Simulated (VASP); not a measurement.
# BN (P6_3/mmc) in VASP: a series of runs

Runs on BN. Level: PBE. Tasks: single point.

Everything below comes from runs of VASP 6.6.1. Logs are shortened: lines on timing, memory, paths and dates and some standing lists are left out, and cuts for length are marked.

### 1 The cell of the first run

It takes space group P6_3/mmc (No. 194, hexagonal). Conventional cell: a = 2.464 Å, b = 2.464 Å, c = 6.546 Å, α = 90.00°, β = 90.00°, γ = 120.00°. B (site symmetry -6m2) has 3 N at 1.42 Å within 1.9 Å. Within 1.9 Å of N (site symmetry -6m2) lie 3 B at 1.42 Å.

### 2 Single point, PBE

Contents of INCAR:

```
PREC = Accurate
ENCUT = 600
EDIFF = 1E-6
ISMEAR = 0
SIGMA = 0.01
LREAL = F
LASPH = T
NELM = 120
ALGO = Normal
ISIF = 2
LWAVE = F
LCHARG = F
GGA = PE
NBANDS = 16
GGA_COMPAT = F
```

Contents of KPOINTS:

```
Automatic mesh
0
Gamma
  12 12 4
```

Contents of POSCAR:

```
BN
1.0
    2.4644758610      0.0000000000      0.0000000000
   -1.2322379305      2.1342984020      0.0000000000
    0.0000000000      0.0000000000      6.5460173847
B N
2 2
Direct
    0.3333333333      0.6666666667      0.2500000000
    0.6666666667      0.3333333333      0.7500000000
    0.3333333333      0.6666666667      0.7500000000
    0.6666666667      0.3333333333      0.2500000000
```

Potentials or basis: VASP PAW PBE potentials, release 64 (B, N).

The run is started by

```bash
> cat potpaw_PBE.64/B/POTCAR potpaw_PBE.64/N/POTCAR > POTCAR
> mpirun -np 1 vasp_std > vasp.out
```

OUTCAR:

```text
PREC = Accurate
   ENCUT = 600
   EDIFF = 1E-6
   ISMEAR = 0
   LREAL = F
   LASPH = T
   NELM = 120
   ISIF = 2
   GGA = PE

 ion  position               nearest neighbor table
   1  0.333  0.667  0.250-   4 1.42   4 1.42   4 1.42
   2  0.667  0.333  0.750-   3 1.42   3 1.42   3 1.42
   3  0.333  0.667  0.750-   2 1.42   2 1.42   2 1.42
   4  0.667  0.333  0.250-   1 1.42   1 1.42   1 1.42

  LATTYP: Found a hexagonal cell.
 ALAT       =     2.4644758610
 C/A-ratio  =     2.6561499296

  Lattice vectors:

 A1 = (   2.4644758610,   0.0000000000,   0.0000000000)
 A2 = (  -1.2322379305,   2.1342984020,   0.0000000000)
 A3 = (   0.0000000000,   0.0000000000,   6.5460173847)

Analysis of symmetry for initial positions (statically):
=====================================================================
 Subroutine PRICEL returns:
 Original cell was already a primitive cell.

 Routine SETGRP: Setting up the symmetry group for a
 hexagonal supercell.

 Subroutine GETGRP returns: Found 24 space group operations
 (whereof 12 operations were pure point group operations)
 out of a pool of 24 trial point group operations.

The static configuration has the point symmetry D_3d.
 The point group associated with its full space group is D_6h.

Analysis of symmetry for dynamics (positions and initial velocities):
=====================================================================
 Subroutine PRICEL returns:
 Original cell was already a primitive cell.

 Routine SETGRP: Setting up the symmetry group for a
 hexagonal supercell.

 Subroutine GETGRP returns: Found 24 space group operations
 (whereof 12 operations were pure point group operations)
 out of a pool of 24 trial point group operations.

The dynamic configuration has the point symmetry D_3d.
 The point group associated with its full space group is D_6h.

 Subroutine INISYM returns: Found 24 space group operations
 (whereof 12 operations are pure point group operations),
 and found     1 'primitive' translations

----------------------------------------------------------------------------------------

                                     Primitive cell

  volume of cell :      34.4316

  direct lattice vectors                    reciprocal lattice vectors
     2.464475861  0.000000000  0.000000000     0.405765792  0.234269022  0.000000000
    -1.232237930  2.134298402  0.000000000     0.000000000  0.468538045  0.000000000
     0.000000000  0.000000000  6.546017385     0.000000000  0.000000000  0.152764642

  length of vectors
     2.464475861  2.464475601  6.546017385     0.468537995  0.468538045  0.152764642

  position of ions in fractional coordinates (direct lattice)
     0.333333333  0.666666667  0.250000000
     0.666666667  0.333333333  0.750000000
     0.333333333  0.666666667  0.750000000
     0.666666667  0.333333333  0.250000000

  ion indices of the primitive-cell ions
   primitive index   ion index
                 1           1
                 2           2
                 3           3
                 4           4

----------------------------------------------------------------------------------------

 KPOINTS: Automatic mesh

Automatic generation of k-mesh.
 Grid dimensions read from file:
 generate k-points for:   12   12    4

 Generating k-lattice:

  Cartesian coordinates                     Fractional coordinates (reciprocal lattice)
     0.033813816  0.019522419  0.000000000     0.083333333  0.000000000  0.000000000
     0.000000000  0.039044837  0.000000000     0.000000000  0.083333333  0.000000000
     0.000000000  0.000000000  0.038191160     0.000000000  0.000000000  0.250000000

  Length of vectors
     0.039044833  0.039044837  0.038191160

  Shift w.r.t. Gamma in fractional coordinates (k-lattice)
     0.000000000  0.000000000  0.000000000

 Subroutine IBZKPT returns following result:
 ===========================================

 Found     57 irreducible k-points:

 Following reciprocal coordinates:
            Coordinates               Weight
  0.000000  0.000000  0.000000      1.000000
  0.083333 -0.000000  0.000000      6.000000
  0.166667  0.000000  0.000000      6.000000
  0.250000 -0.000000  0.000000      6.000000
  0.333333  0.000000  0.000000      6.000000
  0.416667 -0.000000  0.000000      6.000000
[... 16 lines left out ...]
  0.250000 -0.000000  0.250000     12.000000
  0.333333  0.000000  0.250000     12.000000
 [... further k-points ...]
   k-points           NKPTS =     57   k-points in BZ     NKDIM =     57   number of bands    NBANDS=     16
   number of dos      NEDOS =    301   number of ions     NIONS =      4
   total plane-waves  NPLWV =  21600
   dimension x,y,z NGX =    20 NGY =   20 NGZ =   54
   dimension x,y,z NGXF=    40 NGYF=   40 NGZF=  108
   ions per type =               2   2
   NGX,Y,Z   is equivalent  to a cutoff of  13.49, 13.49, 13.71 a.u.
   NGXF,Y,Z  is equivalent  to a cutoff of  26.98, 26.98, 27.43 a.u.
 SYSTEM =  unknown system
   PREC   = accura    normal or accurate (medium, high low for compatibility)
   ISTART =      0    job   : 0-new  1-cont  2-samecut
   ICHARG =      2    charge: 1-file 2-atom 10-const
   ISPIN  =      1    spin polarized calculation?
   LNONCOLLINEAR =      F non collinear calculations
   LSORBIT =      F    spin-orbit coupling
   LASPH  =      T    aspherical Exc in radial PAW
   ENCUT  =  600.0 eV  44.10 Ry    6.64 a.u.   4.92  4.92 13.07*2*pi/ulx,y,z
   NELM   =    120;   NELMIN=  2; NELMDL= -5     # of ELM steps
   EDIFF  = 0.1E-05   stopping-criterion for ELM
   LREAL  =      F    real-space projection
   EDIFFG = 0.1E-04   stopping-criterion for IOM
   NSW    =      0    number of steps for IOM
   IBRION =     -1    ionic relax: 0-MD 1-quasi-New 2-CG
   NFREE  =      0    steps in history (QN), initial steepest desc. (CG)
   ISIF   =      2    stress and relaxation
   ISYM   =      2    0-nonsym 1-usesym 2-fastsym
   POTIM  = 0.5000    time-step for ionic-motion
   TEBEG  =    0.0;   TEEND  =   0.0 temperature during run
   PSTRESS=    0.0 pullay stress
   NELECT =      16.0000    total number of electrons
   NUPDOWN=      -1.0000    fix difference up-down
   EMIN   =  10.00;   EMAX   =-10.00  energy-range for DOS
   EFERMI =   0.00;   METHOD = LEGACY
   ISMEAR =     0;   SIGMA  =   0.01  broadening in eV -4-tet -1-fermi 0-gaus
   EFERMI_NEDOS =   21; number of points for ismear=-14 and -15
   IALGO  =     38    algorithm
   IMIX   =      4    mixing-type and parameters
     AMIX     =   0.40;   BMIX     =  1.00
     AMIX_MAG =   1.60;   BMIX_MAG =  1.00
  volume/ion in A,a.u.               =       8.61        58.09
  Fermi-wavevector in a.u.,A,eV,Ry     =   1.268029  2.396227 21.876776  1.607898
  Thomas-Fermi vector in A             =   2.401146
   LORBIT       =      0    0 simple, 1 ext, 2 COOP (PROOUT), +10 PAW based schemes
   GGA     = PE    functional components
   LHFCALC =     F    Hartree Fock is set to
   AEXX    =    0.0000 exact exchange contribution
   IVDW    =     0    specifies the selected vdW correction
   LEPSILON=     F    determine dielectric tensor
   LRPA    =     F    only Hartree local field effects (RPA)
 non-spin polarized calculation
 Gauss-broadening in eV      SIGMA  =   0.01
  energy-cutoff  :      600.00
  volume of cell :       34.43
 maximum number of plane-waves:      1179
 NGX is ok and might be reduce to    20

 number of electron      15.9999998 magnetization

 Free energy of the ion-electron system (eV)
  ---------------------------------------------------
  ext. energy  EPLUGINS =         0.00000000
  ---------------------------------------------------
  free energy    TOTEN  =       -35.05727969 eV

  energy without entropy =      -35.05727969  energy(sigma->0) =      -35.05727969

 E-fermi :   2.6629     XC(G=0): -10.2639

 val. band max:        2.5976274882   @ k =   0.3333   0.3333   0.5000
 cond. band min:       6.9295990504   @ k =   0.5000  -0.0000   0.0000
 fundamental gap:      4.3319715623
 Fermi energy:         2.6628982886

 k-point     1 :       0.0000    0.0000    0.0000
  band No.  band energies     occupation
      1     -15.5018      2.00000
      2     -15.1791      2.00000
      3      -3.9191      2.00000
      4      -1.6758      2.00000
      5       1.3260      2.00000
      6       1.3260      2.00000
[... 8 lines left out ...]
     15      15.7131      0.00000
     16      16.2141      0.00000

 k-point     2 :       0.0833   -0.0000    0.0000
  band No.  band energies     occupation
      1     -15.3609      2.00000
      2     -15.0431      2.00000
      3      -3.7250      2.00000
      4      -1.5015      2.00000
      5       0.7560      2.00000
      6       0.7916      2.00000
[... 8 lines left out ...]
     15      15.6717      0.00000
     16      16.1507      0.00000

 k-point     3 :       0.1667    0.0000    0.0000
  band No.  band energies     occupation
      1     -14.9452      2.00000
      2     -14.6426      2.00000
      3      -3.1495      2.00000
      4      -0.9883      2.00000
      5      -0.6955      2.00000
      6      -0.6515      2.00000
[... 8 lines left out ...]
     15      16.9811      0.00000
     16      17.2309      0.00000

 k-point     4 :       0.2500   -0.0000    0.0000
  band No.  band energies     occupation
      1     -14.2809      2.00000
      2     -14.0052      2.00000
      3      -2.5477      2.00000
      4      -2.4810      2.00000
      5      -2.2177      2.00000
      6      -0.3815      2.00000
[... 8 lines left out ...]
     15      18.4274      0.00000
     16      19.2426      0.00000
[... 324 lines left out ...]
 k-point    22 :       0.1667    0.0000    0.2500
  band No.  band energies     occupation
      1     -14.9033      2.00000
      2     -14.6895      2.00000
      3      -2.8879      2.00000
      4      -1.3931      2.00000
      5      -0.6832      2.00000
      6      -0.6387      2.00000
[... 8 lines left out ...]
     15      16.8753      0.00000
     16      16.9623      0.00000

 k-point    23 :       0.2500   -0.0000    0.2500
  band No.  band energies     occupation
      1     -14.2425      2.00000
      2     -14.0476      2.00000
      3      -2.5587      2.00000
      4      -2.4985      2.00000
      5      -1.9413      2.00000
      6      -0.5257      2.00000
[... 8 lines left out ...]
     15      19.2589      0.00000
     16      19.3457      0.00000

 k-point    24 :       0.3333    0.0000    0.2500
  band No.  band energies     occupation
      1     -13.4014      2.00000
      2     -13.2372      2.00000
      3      -4.3918      2.00000
      4      -4.3286      2.00000
      5      -1.0291      2.00000
      6      -0.9830      2.00000
[... 8 lines left out ...]
     15      19.9722      0.00000
     16      21.9200      0.00000

 [... further k-points ...]
[... 5 lines left out ...]
  --------------------------------------------------------------------------------------
  -------------------------------------------------------------------------------------
  Total        4.8409956      4.8409943      0.7230028      0.0000000      0.0000000      0.0000000
  in kB      225.2622463    225.2621829     33.6429201      0.0000000      0.0000000      0.0000000
  external PRESSURE =     161.3891164 kB  Pullay stress =       0.0000000 kB

 VOLUME and BASIS-vectors are now :
 -----------------------------------------------------------------------------
  energy-cutoff  :      600.00
  volume of cell :       34.43
      direct lattice vectors                 reciprocal lattice vectors
     2.464475861  0.000000000  0.000000000     0.405765792  0.234269022  0.000000000
    -1.232237930  2.134298402  0.000000000     0.000000000  0.468538045  0.000000000
     0.000000000  0.000000000  6.546017385     0.000000000  0.000000000  0.152764642

 POSITION                                       TOTAL-FORCE (eV/Angst)
 -----------------------------------------------------------------------------------
     -0.00000      1.42287      1.63650         0.000000      0.000000      0.000000
      1.23224      0.71143      4.90951         0.000000     -0.000000      0.000000
     -0.00000      1.42287      4.90951        -0.000000     -0.000000      0.000000
      1.23224      0.71143      1.63650         0.000000      0.000000      0.000000
 -----------------------------------------------------------------------------------
    total drift:                               -0.000000      0.000000      0.000000

  FREE ENERGIE OF THE ION-ELECTRON SYSTEM (eV)
  ---------------------------------------------------
  free  energy   TOTEN  =       -35.0572796884 eV

  energy  without entropy=      -35.0572796884  energy(sigma->0) =      -35.05727969
```

Run time: 35 s. Hardware: 1 thread of Intel Xeon 8481C, shared host; peak memory 0.17 GiB.

What came out:

| Item | Value |
| --- | --- |
| Free energy | -35.0573 eV |
| Pressure | 16.1 GPa |
| Band gap on the k mesh | 4.33 eV (least direct gap 4.76 eV) |

Stress tensor (GPa, compression positive):
```
22.53  0.00  0.00
 0.00 22.53  0.00
 0.00  0.00  3.36
```

Caveat: the stress differs along the axes, from 3 to 23 GPa; this functional lacks dispersion, which binds layers or chains, so the pressure and a relaxed spacing across them are unreliable.

### 3 Single point, PBE

This run uses another cell than the first one, of 9.33 Å³/atom.

Contents of INCAR:

```
SYSTEM = BN
PREC = Accurate
ENCUT = 600
EDIFF = 1E-6
ISMEAR = 0
SIGMA = 0.01
LREAL = .FALSE.
LASPH = .TRUE.
NELM = 120
ALGO = Normal
ISIF = 2
LWAVE = .FALSE.
LCHARG = .FALSE.
GGA = PE
NBANDS = 16
GGA_COMPAT = .FALSE.
```

Contents of KPOINTS:

```
Automatic mesh
0
G
  12 12 4
  0 0 0
```

Contents of POSCAR:

```
BN
1.0
    2.5311153490      0.0000000000      0.0000000000
   -1.2655576745      2.1920098834      0.0000000000
    0.0000000000      0.0000000000      6.7230218559
B N
2 2
Direct
    0.3333333333      0.6666666667      0.2500000000
    0.6666666667      0.3333333333      0.7500000000
    0.3333333333      0.6666666667      0.7500000000
    0.6666666667      0.3333333333      0.2500000000
```

Potentials or basis: VASP PAW PBE potentials, release 64 (B, N).

The run is started by

```bash
> cat potpaw_PBE.64/B/POTCAR potpaw_PBE.64/N/POTCAR > POTCAR
> mpirun -np 1 vasp_std > vasp.out
```

Run time: 29 s. Hardware: 1 thread of Intel Xeon 8481C, shared host; peak memory 0.17 GiB.

Results (log left out):

```yaml
Free_energy: -35.1580 eV
Pressure: -4.3 GPa
Band_gap_on_the_k_mesh: 4.24 eV (least direct gap 4.56 eV)
```

Stress tensor (GPa, compression positive):
```
-7.62  0.00  0.00
 0.00 -7.62  0.00
 0.00  0.00  2.24
```

Levels at points of the mesh, in eV from the valence-band top:
| k point | band 4 | band 5 | band 6 | band 7 | band 8 | band 9 | band 10 | band 11 | band 12 | band 13 |
| --- | --- | --- | --- | --- | --- | --- | --- | --- | --- | --- |
| (0.00, 0.00, 0.00) | -3.98 | -1.37 | -1.37 | -1.33 | -1.33 | 5.18 | 10.06 | 11.28 | 11.28 | 11.40 |
| (0.50, 0.00, 0.00) | -8.71 | -4.09 | -4.03 | -1.38 | -0.42 | 4.24 | 5.52 | 9.23 | 9.62 | 12.55 |
| (0.00, 0.00, 0.50) | -5.11 | -1.35 | -1.35 | -1.35 | -1.35 | 7.44 | 7.44 | 11.34 | 11.34 | 11.34 |
| (0.50, 0.00, 0.50) | -8.75 | -4.06 | -4.06 | -0.88 | -0.88 | 4.68 | 4.68 | 9.58 | 9.58 | 13.36 |

Caveat: the stress differs along the axes, from -8 to 2 GPa; this functional lacks dispersion, which binds layers or chains, so the pressure and a relaxed spacing across them are unreliable. PBE gaps usually lie below the measured ones, often by a third to a half.
